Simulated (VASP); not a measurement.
A run of VASP 6.6.1 is set up as follows.

INCAR

```
PREC     = Accurate       # precision mode
ENCUT    = 520            # plane-wave cutoff, eV
EDIFF    = 1E-6           # SCF threshold, eV
ISMEAR   = 0              # smearing method
SIGMA    = 0.05           # smearing width, eV
LREAL    = False          # projectors in reciprocal space
LASPH    = True           # aspherical terms in the spheres
NELM     = 60             # most SCF steps
ALGO     = Normal         # electronic algorithm
ISIF     = 2              # what is computed and relaxed
LWAVE    = False          # write WAVECAR
LCHARG   = False          # write CHGCAR
GGA      = PE             # functional
IVDW     = 12             # dispersion correction
ISYM     = 0            
NBANDS   = 31             # bands
```

KPOINTS

```
Automatic mesh
0
Gamma
  7 11 3
```

POSCAR

```
C
1.0
    0.0000000000      1.4231463890     -3.3609366400
   -2.4649618524      0.0000000000      0.0000000000
   -1.2324809262     11.2763173040      4.2187640470
C
10
Direct
    0.5890880625      1.0459327612      0.7081344776
    0.7685612333      0.3727747763      0.0544504475
    0.9736929406      0.7910642725      0.2178714550
    0.1788246479      0.2093537687      0.3812924625
    0.3839563552      0.6276432650      0.5447134701
    0.8365704740      0.8455147200      0.1089705600
    0.0417021813      0.2638042162      0.2723915676
    0.2468338886      0.6820937125      0.4358125751
    0.4519655959      0.1003832087      0.5992335826
    0.6570973032      0.5186727049      0.7626545901
```

Potentials or basis: VASP PAW PBE potentials, release 64 (C).

Run with:

```sh
$ cat potpaw_PBE.64/C/POTCAR > POTCAR
$ mpirun -np 1 vasp_std > vasp.out
```

**Question.** What does it give for the largest force?

**Answer.** 2.470 eV/Å.

**Question.** Predict the pressure.

**Answer.** -1.4 GPa.

**Question.** Estimate the dispersion energy per atom.

**Answer.** -0.138 eV.

Forces in eV/Å, atoms in the order of the input:
```
C    0.000  2.464  0.170
C    0.000  0.974 -0.115
C    0.000  0.757  0.076
C    0.000  0.121  0.005
C    0.000  0.125  0.008
C    0.000 -2.464 -0.170
C    0.000 -0.125 -0.008
C    0.000 -0.121 -0.005
C    0.000 -0.758 -0.076
C    0.000 -0.974  0.115
```

Caveat: forces of over 1 eV/Å act on the atoms, so gaps and moduli don't describe the material at rest.

Cost: the PBE+D3(BJ) single point behind this (10 atoms in its input) took 8.9 min (wall time) on one MPI rank of Intel Xeon 8259CL. The host was shared with other jobs.
